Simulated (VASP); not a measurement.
The system is Ge.

```xyz
2
Lattice="0.0000 2.8367 2.8367 2.8367 0.0000 2.8367 2.8367 2.8367 0.0000" Properties=species:S:1:pos:R:3 pbc="T T T"
Ge    0.0000    0.0000    0.0000
Ge    1.4183    1.4183    1.4183
```

Base run:

```yaml
Program: VASP 6.6.1
Functional: PBE
Potentials_or_basis: VASP PAW PBE potentials, release 64 (Ge_d)
Cutoff: 500 eV
k_mesh: 8 × 8 × 8
Occupations: gaussian, width 0.02 eV
Spin: no spin polarisation
```

Its results: band gap on the k mesh zero (filled and empty bands touch); pressure 2.9 GPa.

The run is repeated on the same cell with these changes: functional from PBE to r2SCAN; cutoff from 500 eV to 550 eV. What comes out?

Band gap on the k mesh 0.33 eV; pressure 0.1 GPa.

Caveats: semilocal functionals underestimate gaps, and a narrow one can read as zero (at least some runs); the PAW data sets were made with another functional, which shifts forces and pressure a little (at least some runs).

A k mesh can miss the band edges.

Wall-clock times with 2 atoms in the input: PBE single point, 27 s on one MPI rank of Intel Xeon 8481C; r2SCAN single point, 82 s on one MPI rank of Intel Xeon (Emerald Rapids). Launch command: `mpirun -np 1 vasp_std > vasp.out`. Each time covers all that its run computed. The hosts were shared with other jobs.
